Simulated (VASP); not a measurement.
Here is a VASP 6.6.1 calculation.

Contents of INCAR:

```
PREC = Accurate
ENCUT = 520
EDIFF = 1E-6
ISMEAR = -1
SIGMA = 0.05
LREAL = F
LASPH = T
NELM = 120
ALGO = Normal
ISIF = 2
LWAVE = F
LCHARG = T
GGA = PE
IVDW = 12
LELF = T
LVHAR = T
NBANDS = 53
GGA_COMPAT = F
```

The input KPOINTS:

```
regular mesh
0
Gamma
  1 1 1
```

The input POSCAR:

```
ZnH12Cl2O6
1.0
    6.2658270000      0.0000000000      0.0000000000
    0.0000000000      6.2658270000      0.0000000000
    0.0000000000      0.0000000000      6.2658270000
O H Zn Cl
6 12 1 2
Direct
    0.1876847222      0.5165958141      0.2749996130
    0.8198119737      0.7392799067      0.3065517130
    0.1015508408      0.5362101443      0.6376492680
    0.5745291084      0.3620112716      0.1530205031
    0.2275677257      0.1115415411      0.6225834196
    0.8161412691      1.0336544561      0.9166706965
    0.1732732168      0.6775641906      0.2742016337
    0.3521961267      0.4781810925      0.2478683181
    0.7681827155      0.6080282778      0.2441816539
    0.6970827634      0.8294515632      0.2880864729
    0.1575849445      0.3855835790      0.6097040343
   -0.0551244074      0.4971570393      0.6110446394
    0.5607081076      0.3551486500     -0.0056018144
    0.6649720779      0.2364412551      0.1927119916
    0.3751619698      0.1314750631      0.5968565682
    0.1738477618      0.0095757511      0.4981465336
    0.7616712048      1.1441267051      0.8165402588
    0.7602029229      0.8945985901      0.8681216382
    0.1723316012     -0.0005745451      0.0570874363
    0.6741488394      0.4235673918      0.6616684438
    0.1435883883      0.5170746016      0.9505369363
```

Potentials or basis: VASP PAW PBE potentials, release 64 (O, H, Zn, Cl).

Run with:

```sh
$ cat potpaw_PBE.64/O/POTCAR potpaw_PBE.64/H/POTCAR potpaw_PBE.64/Zn/POTCAR potpaw_PBE.64/Cl/POTCAR > POTCAR
$ mpirun -np 1 vasp_gam > vasp.out
```

Task: Predict the pressure.

Result: -1.1 GPa.

Task: Predict the dispersion energy per atom.

Result: -0.064 eV.

Task: Predict the largest force.

Result: 3.197 eV/Å.

Forces on the atoms (eV/Å):
```
O    1.152 -0.410 -0.718
O    0.524  0.520  0.118
O    1.751 -0.793 -0.200
O    0.181 -0.543 -0.293
O   -2.481 -1.588 -1.245
O   -0.234 -0.706  0.283
H    0.016 -0.084  0.276
H   -1.027 -0.077  0.630
H   -0.199 -0.954 -0.242
H   -0.436  0.671 -0.006
H    0.363  0.268 -0.029
H   -0.928  0.482  0.350
H    0.238  0.073  0.698
H   -0.801  0.884 -0.361
H    1.832  0.183 -0.339
H    0.851  1.608  1.519
H    0.183  0.140 -0.236
H    0.140  0.377  0.119
Zn  -0.013  0.270 -0.187
Cl  -0.646 -0.512  0.113
Cl  -0.466  0.190 -0.250
```

Caveat: the k points lie up to 1.00 Å⁻¹ apart, too coarse for converged energies, forces and pressures.

Cost: the PBE+D3(BJ) single point behind this (21 atoms in its input) took 36 s of wall time on one MPI rank of Intel Xeon 8259CL. The host was shared with other jobs.
